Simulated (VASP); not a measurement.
# CuI (F-43m) in VASP: single point with PBE

Aim: the single point of CuI with PBE.

Everything below comes from runs of VASP 6.6.1. Logs are shortened: lines on timing, memory, paths and dates and some standing lists are left out, and cuts for length are marked.

**1. The cell of the first run**

Symmetry: F-43m, No. 216, cubic system. The conventional cell has a = 6.053 Å, b = 6.053 Å, c = 6.053 Å, α = 90.00°, β = 90.00°, γ = 90.00°. Cu (site symmetry -43m) has 4 I at 2.62 Å within 3.5 Å. I (site symmetry -43m) has 4 Cu at 2.62 Å within 3.5 Å.

**2. Single point, PBE**

INCAR reads:

```
PREC     = Accurate       # precision mode
ENCUT    = 600            # plane-wave cutoff, eV
EDIFF    = 1E-6           # SCF threshold, eV
ISMEAR   = 0              # smearing method
SIGMA    = 0.02           # smearing width, eV
LREAL    = False          # projectors in reciprocal space
LASPH    = True           # aspherical terms in the spheres
NELM     = 120            # most SCF steps
ALGO     = Normal         # electronic algorithm
ISIF     = 2              # what is computed and relaxed
LWAVE    = False          # write WAVECAR
LCHARG   = False          # write CHGCAR
GGA      = PE             # functional
NBANDS   = 16             # bands
GGA_COMPAT= False
```

KPOINTS reads:

```
regular mesh
0
Gamma
  8 8 8
```

POSCAR reads:

```
CuI
1.0
    0.0000000000      3.0265000000      3.0265000000
    3.0265000000      0.0000000000      3.0265000000
    3.0265000000      3.0265000000      0.0000000000
Cu I
1 1
Direct
    0.2500000000      0.2500000000      0.2500000000
    0.0000000000      0.0000000000      0.0000000000
```

Potentials or basis: VASP PAW PBE potentials, release 64 (Cu, I).

Started as:

```
$ cat potpaw_PBE.64/Cu/POTCAR potpaw_PBE.64/I/POTCAR > POTCAR
$ mpirun -np 1 vasp_std > vasp.out
```

OUTCAR:

```text
PREC = Accurate
   ENCUT = 600
   EDIFF = 1E-6
   ISMEAR = 0
   LREAL = False
   LASPH = True
   NELM = 120
   ISIF = 2
   GGA = PE

 ion  position               nearest neighbor table
   1  0.250  0.250  0.250-   2 2.62   2 2.62   2 2.62   2 2.62
   2  0.000  0.000  0.000-   1 2.62   1 2.62   1 2.62   1 2.62

  LATTYP: Found a face centered cubic cell.
 ALAT       =     6.0530000000

  Lattice vectors:

 A1 = (   0.0000000000,   3.0265000000,   3.0265000000)
 A2 = (   3.0265000000,   0.0000000000,   3.0265000000)
 A3 = (   3.0265000000,   3.0265000000,   0.0000000000)

Analysis of symmetry for initial positions (statically):
=====================================================================
 Subroutine PRICEL returns:
 Original cell was already a primitive cell.

 Routine SETGRP: Setting up the symmetry group for a
 face centered cubic supercell.

 Subroutine GETGRP returns: Found 24 space group operations
 (whereof 24 operations were pure point group operations)
 out of a pool of 48 trial point group operations.

The static configuration has the point symmetry T_d .

Analysis of symmetry for dynamics (positions and initial velocities):
=====================================================================
 Subroutine PRICEL returns:
 Original cell was already a primitive cell.

 Routine SETGRP: Setting up the symmetry group for a
 face centered cubic supercell.

 Subroutine GETGRP returns: Found 24 space group operations
 (whereof 24 operations were pure point group operations)
 out of a pool of 48 trial point group operations.

The dynamic configuration has the point symmetry T_d .

 Subroutine INISYM returns: Found 24 space group operations
 (whereof 24 operations are pure point group operations),
 and found     1 'primitive' translations

----------------------------------------------------------------------------------------

                                     Primitive cell

  volume of cell :      55.4437

  direct lattice vectors                    reciprocal lattice vectors
     0.000000000  3.026500000  3.026500000    -0.165207335  0.165207335  0.165207335
     3.026500000  0.000000000  3.026500000     0.165207335 -0.165207335  0.165207335
     3.026500000  3.026500000  0.000000000     0.165207335  0.165207335 -0.165207335

  length of vectors
     4.280117347  4.280117347  4.280117347     0.286147498  0.286147498  0.286147498

[... 78 lines left out ...]
   ENCUT  =  600.0 eV  44.10 Ry    6.64 a.u.   8.55  8.55  8.55*2*pi/ulx,y,z
   NELM   =    120;   NELMIN=  2; NELMDL= -5     # of ELM steps
   EDIFF  = 0.1E-05   stopping-criterion for ELM
   LREAL  =      F    real-space projection
   EDIFFG = 0.1E-04   stopping-criterion for IOM
   NSW    =      0    number of steps for IOM
   IBRION =     -1    ionic relax: 0-MD 1-quasi-New 2-CG
   NFREE  =      0    steps in history (QN), initial steepest desc. (CG)
   ISIF   =      2    stress and relaxation
   ISYM   =      2    0-nonsym 1-usesym 2-fastsym
   POTIM  = 0.5000    time-step for ionic-motion
   TEBEG  =    0.0;   TEEND  =   0.0 temperature during run
   PSTRESS=    0.0 pullay stress
   NELECT =      18.0000    total number of electrons
   NUPDOWN=      -1.0000    fix difference up-down
   EMIN   =  10.00;   EMAX   =-10.00  energy-range for DOS
   EFERMI =   0.00;   METHOD = LEGACY
   ISMEAR =     0;   SIGMA  =   0.02  broadening in eV -4-tet -1-fermi 0-gaus
   EFERMI_NEDOS =   21; number of points for ismear=-14 and -15
   IALGO  =     38    algorithm
   IMIX   =      4    mixing-type and parameters
     AMIX     =   0.40;   BMIX     =  1.00
     AMIX_MAG =   1.60;   BMIX_MAG =  1.00
  volume/ion in A,a.u.               =      27.72       187.08
  Fermi-wavevector in a.u.,A,eV,Ry     =   1.125162  2.126248 17.224828  1.265989
  Thomas-Fermi vector in A             =   2.261837
   LORBIT       =      0    0 simple, 1 ext, 2 COOP (PROOUT), +10 PAW based schemes
   GGA     = PE    functional components
   LHFCALC =     F    Hartree Fock is set to
   AEXX    =    0.0000 exact exchange contribution
   IVDW    =     0    specifies the selected vdW correction
   LEPSILON=     F    determine dielectric tensor
   LRPA    =     F    only Hartree local field effects (RPA)
 non-spin polarized calculation
 Gauss-broadening in eV      SIGMA  =   0.02
  energy-cutoff  :      600.00
  volume of cell :       55.44
 maximum number of plane-waves:      1868
 NGX is ok and might be reduce to    36

 number of electron      18.0000005 magnetization

 Free energy of the ion-electron system (eV)
  ---------------------------------------------------
  ext. energy  EPLUGINS =         0.00000000
  ---------------------------------------------------
  free energy    TOTEN  =        -5.56113632 eV

  energy without entropy =       -5.56113632  energy(sigma->0) =       -5.56113632

 E-fermi :   4.6003     XC(G=0):  -8.9601

 val. band max:        4.4837869179   @ k =   0.0000   0.0000   0.0000
 cond. band min:       5.6403113721   @ k =   0.0000   0.0000   0.0000
 fundamental gap:      1.1565244542
 Fermi energy:         4.6003112684

 k-point     1 :       0.0000    0.0000    0.0000
  band No.  band energies     occupation
      1      -9.5523      2.00000
      2       0.8231      2.00000
      3       0.8231      2.00000
      4       0.8231      2.00000
      5       2.6129      2.00000
      6       2.6129      2.00000
[... 433 lines left out ...]
      3       0.2833      2.00000
      4       0.7981      2.00000
      5       2.5484      2.00000
      6       2.6242      2.00000
[... 8 lines left out ...]
     15      15.2432      0.00000
     16      15.8049      0.00000

 [... further k-points ...]

------------------------ aborting loop because EDIFF is reached ----------------------------------------

  FORCE on cell =-STRESS in cart. coord.  units (eV):
  Direction    XX          YY          ZZ          XY          YZ          ZX
  --------------------------------------------------------------------------------------
  -------------------------------------------------------------------------------------
  Total        0.1763798      0.1763798      0.1763798      0.0000000     -0.0000000      0.0000000
  in kB        5.0969164      5.0969164      5.0969164      0.0000000     -0.0000000      0.0000000
  external PRESSURE =       5.0969164 kB  Pullay stress =       0.0000000 kB

 VOLUME and BASIS-vectors are now :
 -----------------------------------------------------------------------------
  energy-cutoff  :      600.00
  volume of cell :       55.44
      direct lattice vectors                 reciprocal lattice vectors
     0.000000000  3.026500000  3.026500000    -0.165207335  0.165207335  0.165207335
     3.026500000  0.000000000  3.026500000     0.165207335 -0.165207335  0.165207335
     3.026500000  3.026500000  0.000000000     0.165207335  0.165207335 -0.165207335

 POSITION                                       TOTAL-FORCE (eV/Angst)
 -----------------------------------------------------------------------------------
      1.51325      1.51325      1.51325         0.000000      0.000000      0.000000
      0.00000      0.00000      0.00000        -0.000000     -0.000000     -0.000000
 -----------------------------------------------------------------------------------
    total drift:                                0.000000      0.000000      0.000000

  FREE ENERGIE OF THE ION-ELECTRON SYSTEM (eV)
  ---------------------------------------------------
  free  energy   TOTEN  =        -5.5611363170 eV

  energy  without entropy=       -5.5611363170  energy(sigma->0) =       -5.56113632
```

OSZICAR:

```text
N       E                     dE             d eps       ncg     rms          rms(c)
DAV:   1     0.978716429987E+02    0.97872E+02   -0.82207E+03   928   0.133E+03
DAV:   2     0.740103805892E+00   -0.97132E+02   -0.87967E+02   984   0.241E+02
DAV:   3    -0.560545077836E+01   -0.63456E+01   -0.62603E+01  1224   0.636E+01
DAV:   4    -0.577277223740E+01   -0.16732E+00   -0.16725E+00  1160   0.973E+00
DAV:   5    -0.578129362084E+01   -0.85214E-02   -0.85212E-02  1416   0.247E+00    0.533E+00
DAV:   6    -0.570561175049E+01    0.75682E-01   -0.26708E+00   984   0.446E+01    0.341E+00
DAV:   7    -0.556191380980E+01    0.14370E+00   -0.64314E-01   992   0.268E+01    0.169E+00
DAV:   8    -0.556310850772E+01   -0.11947E-02   -0.33738E-02  1472   0.250E+00    0.443E-01
DAV:   9    -0.556095047585E+01    0.21580E-02   -0.81289E-03  1152   0.269E+00    0.134E-01
DAV:  10    -0.556113437115E+01   -0.18390E-03   -0.58915E-04  1152   0.154E-01    0.365E-02
DAV:  11    -0.556113692562E+01   -0.25545E-05   -0.14284E-04  1200   0.347E-01    0.291E-02
DAV:  12    -0.556113682237E+01    0.10325E-06   -0.10453E-05  1472   0.438E-02    0.205E-02
DAV:  13    -0.556113564824E+01    0.11741E-05   -0.69047E-06  1200   0.830E-02    0.383E-03
DAV:  14    -0.556113631699E+01   -0.66875E-06   -0.15966E-06   984   0.137E-02
   1 F= -.55611363E+01 E0= -.55611363E+01  d E =-.119744E-18
```

stdout:

```text
POSCAR found type information on POSCAR CuI
 POSCAR found :  2 types and       2 ions
 scaLAPACK will be used
 LDA part: xc-table for (Slater+PW92), standard interpolation
 POSCAR, INCAR and KPOINTS ok, starting setup
 FFT: planning ... GRIDC
 FFT: planning ... GRID_SOFT
 FFT: planning ... GRID
 WAVECAR not read
 entering main loop
```

It took 23 s on 1 thread of Intel Xeon (Emerald Rapids), shared host; peak memory 0.22 GiB.

What came out:

| Quantity | Value |
| --- | --- |
| Free energy | -5.5611 eV |
| Pressure | 0.5 GPa |
| Band gap on the k mesh | 1.16 eV |

Levels at points of the mesh, in eV from the valence-band top:
```csv
k point,band 5,band 6,band 7,band 8,band 9,band 10,band 11,band 12,band 13,band 14
"(0.00, 0.00, 0.00)",-1.87,-1.87,0.00,0.00,0.00,1.16,4.87,4.87,4.87,8.19
"(0.50, 0.00, 0.00)",-1.84,-1.84,-1.80,-0.72,-0.72,2.16,5.40,5.40,7.41,9.14
"(0.50, 0.50, 0.00)",-1.90,-1.81,-1.78,-1.51,-1.51,2.71,2.90,9.22,9.78,9.78
```

Caveat: spin-orbit coupling is left out, which moves the levels of the heavy elements.
